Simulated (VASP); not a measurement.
# Pm (Im-3m) in VASP: notebook, part 2 of 2

VASP 6.6.1. Earlier steps stand in the parts before.

### 3 Single point, PBE+U, collinear spin, ferromagnetic start (41.53 Å³/atom)

This run uses another cell than the first one, of 41.53 Å³/atom.

Input file INCAR:

```
SYSTEM = Pm
PREC = Accurate ; ENCUT = 600
EDIFF = 1E-6 ; ISMEAR = 0
SIGMA = 0.05 ; LREAL = .False.
LASPH = .True. ; NELM = 200
ALGO = Normal ; ISIF = 2
LWAVE = .False. ; LCHARG = .False.
ISPIN = 2 ; MAGMOM = 5.5
LORBIT = 11 ; LMAXMIX = 6
LDAU = .True. ; LDAUTYPE = 2
LDAUL = 3 ; LDAUU = 6
LDAUJ = 0 ; LDAUPRINT = 1
GGA = PE ; NBANDS = 18
GGA_COMPAT = .False.
```

Input file KPOINTS:

```
Automatic mesh
0
Gamma
  8 8 8
  0 0 0
```

Input file POSCAR:

```
Pm
1.0
   -2.1815084691      2.1815084691      2.1815084691
    2.1815084691     -2.1815084691      2.1815084691
    2.1815084691      2.1815084691     -2.1815084691
Pm
1
Direct
    0.0000000000      0.0000000000      0.0000000000
```

Potentials or basis: VASP PAW PBE potentials, release 64 (Pm).

The run is started by

```bash
cat potpaw_PBE.64/Pm/POTCAR > POTCAR
mpirun -np 1 vasp_std > vasp.out
```

Run time: 1.9 min. Hardware: 1 thread of Intel Xeon 8481C, shared host; peak memory 0.22 GiB.

The run converged. Its results:

```
Free energy                                           : -6.4736 eV
Pressure                                              : -3.6 GPa
Band gap on the k mesh                                : zero (filled and empty bands overlap)
Net moment                                            : 4.96 μB per cell
Site moments                                          : Pm +4.32 μB
Valence electrons inside the program's atomic spheres : Pm 12.17
```

Levels at points of the mesh, in eV from the Fermi level:
Spin up:
```tsv
k point	band 7	band 8	band 9	band 10	band 11	band 12	band 13	band 14
(0.00, 0.00, 0.00)	-5.87	-5.87	-4.24	0.32	0.32	0.32	1.13	1.13
(0.50, 0.00, 0.00)	-5.89	-5.88	-1.96	-0.18	0.36	0.40	0.52	1.16
(0.50, 0.50, 0.50)	-5.92	-5.92	-1.51	-1.51	0.59	0.59	0.59	4.60
```
Spin down:
| k point | band 3 | band 4 | band 5 | band 6 | band 7 | band 8 |
| --- | --- | --- | --- | --- | --- | --- |
| (0.00, 0.00, 0.00) | -18.60 | -18.60 | -3.41 | 2.06 | 2.06 | 2.06 |
| (0.50, 0.00, 0.00) | -18.79 | -18.60 | -1.14 | 0.69 | 1.69 | 2.58 |
| (0.50, 0.50, 0.50) | -19.00 | -19.00 | -0.75 | -0.75 | 2.88 | 2.88 |

Eigenvalues of the final occupation matrices:
```tsv
site	spin	trace	eigenvalues
site 1 f	1	4.04	0.04 0.04 0.04 0.98 0.98 0.98 0.98
site 1 f	2	0.00	0.00 0.00 0.00 0.00 0.00 0.00 0.00
```

Caveat: the magnetic or orbital state may not be the lowest; the cell stands under tension; spin-orbit coupling is left out, which moves the levels of the heavy elements; the U is typed as a test and isn't derived for this compound. The state reached can hang on the start; a lower one may exist.

### 4 Single point, PBE+U, collinear spin, ferromagnetic start (35.31 Å³/atom)

This run uses another cell than the first one, of 35.31 Å³/atom.

Input file INCAR:

```
SYSTEM = Pm
ALGO = Normal ; EDIFF = 1E-6
ENCUT = 600 ; GGA = PE
GGA_COMPAT = .FALSE. ; ISIF = 2
ISMEAR = 0 ; ISPIN = 2
LASPH = .TRUE. ; LCHARG = .FALSE.
LDAU = .TRUE. ; LDAUJ = 0
LDAUL = 3 ; LDAUPRINT = 1
LDAUTYPE = 2 ; LDAUU = 6
LMAXMIX = 6 ; LORBIT = 11
LREAL = .FALSE. ; LWAVE = .FALSE.
MAGMOM = 5.45 ; NBANDS = 18
NELM = 200 ; PREC = Accurate
SIGMA = 0.05
```

Input file KPOINTS:

```
k-points
0
G
  8 8 8
  0 0 0
```

Input file POSCAR:

```
Pm
1.0
   -2.0667492853      2.0667492853      2.0667492853
    2.0667492853     -2.0667492853      2.0667492853
    2.0667492853      2.0667492853     -2.0667492853
Pm
1
Direct
    0.0000000000      0.0000000000      0.0000000000
```

Potentials or basis: VASP PAW PBE potentials, release 64 (Pm).

The run is started by

```bash
cat potpaw_PBE.64/Pm/POTCAR > POTCAR
mpirun -np 1 vasp_std > vasp.out
```

OUTCAR:

```text
SYSTEM = Pm
   EDIFF = 1E-6
   ENCUT = 600
   GGA = PE
   ISIF = 2
   ISMEAR = 0
   ISPIN = 2
   LASPH = .TRUE.
   LORBIT = 11
   LREAL = .FALSE.
   NELM = 200
   PREC = Accurate

 ion  position               nearest neighbor table
   1  0.000  0.000  0.000-

  LATTYP: Found a body centered cubic cell.
 ALAT       =     4.1334985706

  Lattice vectors:

 A1 = (  -2.0667492853,   2.0667492853,   2.0667492853)
 A2 = (   2.0667492853,  -2.0667492853,   2.0667492853)
 A3 = (   2.0667492853,   2.0667492853,  -2.0667492853)

Analysis of symmetry for initial positions (statically):
=====================================================================
 Subroutine PRICEL returns:
 Original cell was already a primitive cell.

 Routine SETGRP: Setting up the symmetry group for a
 body centered cubic supercell.

 Subroutine GETGRP returns: Found 48 space group operations
 (whereof 48 operations were pure point group operations)
 out of a pool of 48 trial point group operations.

The static configuration has the point symmetry O_h .

Analysis of symmetry for dynamics (positions and initial velocities):
=====================================================================
[... 217 lines left out ...]

 val. band max:        5.8389280498   @ k =  -0.2500   0.2500   0.1250
 cond. band min:       5.9038715635   @ k =   0.2500   0.2500   0.1250
 fundamental gap:      0.0649435137
 Fermi energy:         5.8565720191

 spin component 1

 k-point     1 :       0.0000    0.0000    0.0000
  band No.  band energies     occupation
      1     -34.2082      1.00000
      2     -13.9210      1.00000
      3     -13.9210      1.00000
      4     -13.9210      1.00000
      5      -0.1431      1.00000
      6       0.2187      1.00000
[... 1001 lines left out ...]
     17      11.5928      0.00000
     18      16.8282      0.00000

 [... further k-points ...]
[... 5 lines left out ...]
  --------------------------------------------------------------------------------------
  -------------------------------------------------------------------------------------
  Total        0.0286996      0.0286996      0.0286996      0.0000000      0.0000000     -0.0000000
  in kB        1.3021552      1.3021552      1.3021552      0.0000000      0.0000000     -0.0000000
  external PRESSURE =       1.3021552 kB  Pullay stress =       0.0000000 kB

 VOLUME and BASIS-vectors are now :
 -----------------------------------------------------------------------------
  energy-cutoff  :      600.00
  volume of cell :       35.31
      direct lattice vectors                 reciprocal lattice vectors
    -2.066749285  2.066749285  2.066749285     0.000000000  0.241925812  0.241925812
     2.066749285 -2.066749285  2.066749285     0.241925812  0.000000000  0.241925812
     2.066749285  2.066749285 -2.066749285     0.241925812  0.241925812  0.000000000

 POSITION                                       TOTAL-FORCE (eV/Angst)
 -----------------------------------------------------------------------------------
      0.00000      0.00000      0.00000         0.000000     -0.000000      0.000000
 -----------------------------------------------------------------------------------
    total drift:                               -0.000000     -0.000000      0.000000

  FREE ENERGIE OF THE ION-ELECTRON SYSTEM (eV)
  ---------------------------------------------------
  free  energy   TOTEN  =        -6.5490422036 eV

  energy  without entropy=       -6.5467406638  energy(sigma->0) =       -6.54789143

 total charge

# of ion       s       p       d       f       tot
--------------------------------------------------
    1        2.048   5.512   0.653   4.022  12.235

 magnetization (x)

# of ion       s       p       d       f       tot
--------------------------------------------------
    1       -0.005   0.033   0.267   4.011   4.305
```

Wall time 2.1 min (1 thread of Intel Xeon (Emerald Rapids), shared host); peak memory 0.21 GiB.

What came out:

* Free energy: -6.5490 eV
* Pressure: 0.1 GPa
* Net moment: 4.88 μB per cell
* Site moments: Pm +4.30 μB
* Valence electrons inside the program's atomic spheres: Pm 12.23

Eigenvalues of the final occupation matrices:
```
    site  spin  trace                         eigenvalues
site 1 f     1   4.02  0.03 0.03 0.03 0.98 0.98 0.98 0.98
site 1 f     2   0.01  0.00 0.00 0.00 0.00 0.00 0.00 0.00
```

Caveat: the magnetic or orbital state may not be the lowest; spin-orbit coupling is left out, which moves the levels of the heavy elements; the U is typed as a test and isn't derived for this compound.

### 5 Overview

```csv
cell,gap on the mesh (eV),pressure (GPa),moment (μB)
"a = 3.521 Å, angles 109.5°, 1 atom",none,1.8,4.85
"a = 3.778 Å, angles 109.5°, 1 atom",none,-3.6,4.96
"a = 3.580 Å, angles 109.5°, 1 atom",none,0.1,4.88
```

Alike in all rows: task single point; level PBE+U; potentials or basis VASP PAW PBE potentials, release 64 (Pm); spin collinear, ferromagnetic start; Pm f U = 6.0 eV; k mesh 8 × 8 × 8; cutoff (eV) 600; smearing gaussian 0.05 eV.

Caveats: the magnetic or orbital state may not be the lowest; spin-orbit coupling is left out, which moves the levels of the heavy elements; the U is typed as a test and isn't derived for this compound; the cell stands under tension (at least some runs).

Absolute energies hang on the potentials; compare differences alone.

The gap in the log of VASP goes by the Fermi energy; the results here count the filled bands.